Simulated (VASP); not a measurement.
Crystal: MnO2.

```xyz
6
Lattice="4.3983 0.0000 0.0000 0.0000 4.3983 0.0000 0.0000 0.0000 2.8730" Properties=species:S:1:pos:R:3 pbc="T T T"
Mn    0.0000    0.0000    0.0000
Mn    2.1991    2.1991    1.4365
O     1.3421    1.3421    0.0000
O     0.8570    3.5413    1.4365
O     3.0562    3.0562    0.0000
O     3.5413    0.8570    1.4365
```

Base run:

- Program: VASP 6.6.1
- Functional: PBE
- Potentials or basis: VASP PAW PBE potentials, release 64 (Mn_sv, O)
- Cutoff: 600 eV
- k mesh: 5 × 5 × 7
- Occupations: gaussian, width 0.3 eV
- Spin: no spin polarisation

Its results: band gap on the k mesh zero (band 27 reaches 6.93 eV, above the bottom of band 28 at 6.17 eV); pressure -7.5 GPa; largest force 0.264 eV/Å.

**Question.** The run is repeated on the same cell with these changes: occupations from gaussian, width 0.3 eV to fermi-dirac, width 0.02 eV. What comes out?

**Answer.** Band gap on the k mesh zero (band 27 reaches 6.93 eV, above the bottom of band 28 at 6.18 eV); pressure -8.1 GPa; largest force 0.321 eV/Å.

Caveats: the run has no spin polarisation; semilocal functionals often make such compounds metallic where correlation or magnetic order opens a gap, which also shifts bond lengths.

Time and hardware: of two timed runs behind this (PBE single point; inputs of 6 atoms), the shorter needed 25 s of wall time and the longer 26 s, on one MPI rank of Intel Xeon 6975P-C (Granite Rapids). Launch command: `mpirun -np 1 vasp_std > vasp.out`. The hosts were shared with other jobs.
